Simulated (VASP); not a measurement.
**H21O10F: single point with r2SCAN+D3(BJ)**

The system is H21O10F.

```
CELL_PARAMETERS angstrom
7.57234 0.00000 0.00000
0.00000 7.57234 0.00000
0.00000 0.00000 7.57234
ATOMIC_POSITIONS crystal
O 0.08605 0.68119 0.49352
O 0.24055 0.79966 0.17251
O 0.74767 0.04906 0.88863
O 0.54164 0.89554 0.64424
O 0.03069 0.06408 0.62912
O 0.34600 0.27289 0.35660
O 0.72160 0.35611 0.31976
O 0.31636 0.60378 0.80262
O 0.03150 0.14766 0.23787
O 0.68753 0.87605 0.26525
H 0.08260 0.80377 0.48726
H 0.14962 0.64860 0.38894
H 0.35548 0.79147 0.23220
H 0.26121 0.75587 0.05206
H 0.72525 0.17552 0.89523
H 0.66035 0.98455 0.81917
H 0.50464 0.88664 0.52223
H 0.49353 0.78845 0.69998
H 0.01479 0.10278 0.50678
H 0.92014 0.06661 0.70227
H 0.38144 0.21929 0.46709
H 0.43428 0.33195 0.30992
H 0.78801 0.45819 0.35492
H 0.81781 0.29542 0.24601
H 0.21756 0.63684 0.72746
H 0.32764 0.48218 0.76040
H 0.08826 0.07596 0.15823
H 0.11689 0.23445 0.26364
H 0.78565 0.90980 0.34468
H 0.72974 0.91157 0.15064
H 0.17638 0.17078 0.69669
F 0.27940 0.23857 0.73529
```

| Item | Value |
| --- | --- |
| Program | VASP 6.6.1 |
| Task | single point |
| Functional | r2SCAN |
| Dispersion | D3(BJ) |
| Potentials or basis | VASP PAW PBE potentials, release 64 (O, H, F) |
| Cutoff | 580 eV |
| k mesh | 1 × 1 × 1 |
| Occupations | fermi-dirac, width 0.05 eV |
| Spin | no spin polarisation |
| Dipole correction | no |
| Further INCAR settings | LREAL = Auto; ALGO = Normal; EDIFF = 1e-06; NBANDS = 66 |

The pressure is -0.3 GPa, the largest force is 6.423 eV/Å and the band gap on the k mesh is 5.33 eV. The dispersion energy per atom is -0.012 eV.

Forces in eV/Å, atoms in the order of the input:
```
O   -0.052 -2.034  0.598
O    0.687 -0.277 -0.178
O    1.027  0.197  0.336
O   -0.422 -0.823  0.227
O   -0.379 -0.046  0.179
O   -5.113 -3.045  2.418
O    1.828 -1.012 -1.438
O   -0.108 -0.188 -0.503
O   -2.703  0.873  1.592
O    0.765  0.127  0.996
H   -0.192  2.167  0.107
H    0.125 -0.150 -0.487
H   -0.470  0.208 -0.677
H    0.046 -0.024  0.571
H   -0.517 -0.743 -0.171
H   -0.240  0.790 -0.390
H    0.348  0.176  0.024
H   -0.104  0.257 -0.191
H   -0.483 -0.026  0.237
H    0.612 -0.024 -0.627
H    0.146  0.374 -0.175
H    5.051  2.856 -2.189
H   -0.156  0.621  0.349
H   -1.695  0.394  1.180
H   -0.119  0.478 -0.141
H    0.237 -0.019  0.577
H    1.289 -2.089 -1.830
H    1.455  1.065  0.563
H   -0.943 -0.340 -0.648
H   -0.065  0.249 -0.392
H   -0.371 -0.288 -0.022
F    0.514  0.296  0.106
```

Stress tensor (GPa, compression positive):
```
-0.04  0.75 -0.26
 0.75  0.70  0.18
-0.26  0.18 -1.45
```

Levels at points of the mesh, in eV from the valence-band top:
```tsv
k point	band 41	band 42	band 43	band 44	band 45	band 46	band 47	band 48
(0.00, 0.00, 0.00)	-0.35	-0.24	-0.18	0.00	5.33	7.70	8.17	8.31
```

Wall time 3.9 min on 1 thread of Intel Xeon 8481C (shared host), peak memory 0.54 GiB.

Caveat: the k points lie up to 0.83 Å⁻¹ apart; the atoms stand as in a frame of molecular dynamics; the PAW data sets were made with another functional, which shifts forces and pressure a little.
